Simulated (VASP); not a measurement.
Write the native input for VASP 6.6.1 that does the following.

```yaml
Task: single point
Functional: r2SCAN
Potentials_or_basis: VASP PAW PBE potentials, release 64 (Rh_pv)
Cutoff: 520 eV
k_mesh: 22 × 22 × 22
Occupations: gaussian, width 0.15 eV
Spin: no spin polarisation
Dipole_correction: no
Further_INCAR_settings: ALGO = Normal; EDIFF = 1e-06; NBANDS = 14
```

The system is Rh.

```
CELL_PARAMETERS angstrom
0.00000 1.84450 1.93007
1.84450 0.00000 1.93007
1.84450 1.84450 0.00000
ATOMIC_POSITIONS crystal
Rh 0.00000 0.00000 0.00000
```

This cell differs from its parent crystal: strain -0.030 along x and y, +0.015 along z.

One way to write it, as run:

POSCAR

```
Rh
1.0
    0.0000000000      1.8445035000      1.9300732500
    1.8445035000      0.0000000000      1.9300732500
    1.8445035000      1.8445035000      0.0000000000
Rh
1
Direct
    0.0000000000      0.0000000000      0.0000000000
```

INCAR.step1

```
SYSTEM = Rh
PREC = Accurate
ENCUT = 520
ISMEAR = 0
SIGMA = 0.15
LREAL = .False.
LASPH = .True.
NELM = 60
NBANDS = 14
GGA = PE
ALGO = Normal
EDIFF = 1E-4
LWAVE = .True.
LCHARG = .False.
```

INCAR.step2

```
SYSTEM = Rh
PREC = Accurate
ENCUT = 520
EDIFF = 1E-6
ISMEAR = 0
SIGMA = 0.15
LREAL = .False.
LASPH = .True.
NELM = 60
ALGO = Normal
ISIF = 2
LWAVE = .False.
LCHARG = .False.
METAGGA = R2SCAN
LMIXTAU = .True.
NBANDS = 14
ISTART = 1
```

KPOINTS

```
Automatic mesh
0
Gamma
  22 22 22
  0 0 0
```

Potentials or basis: VASP PAW PBE potentials, release 64 (Rh_pv).

The run is started by

```console
$ cat potpaw_PBE.64/Rh_pv/POTCAR > POTCAR
$ cp INCAR.step1 INCAR
$ mpirun -np 1 vasp_std > vasp.out
$ cp INCAR.step2 INCAR
$ mpirun -np 1 vasp_std > vasp.out
```

It gave:

```yaml
Pressure: 15.6 GPa
Band_gap_on_the_k_mesh: zero (an odd number of electrons rules out a gap without spin polarisation)
```

Caveat: the cell differs from its parent crystal (strain -0.030 along x and y, +0.015 along z); the stress differs along the axes, from 7 to 20 GPa; an empty level that is flat over the whole mesh can mark a ghost state of the potentials, or a narrow d or f band; the PAW data sets were made with another functional, which shifts forces and pressure a little.

It took 3.1 min on 1 thread of Intel(R) Xeon(R) 6975P-C (Granite Rapids), with other jobs on the host, peak memory 0.24 GiB.
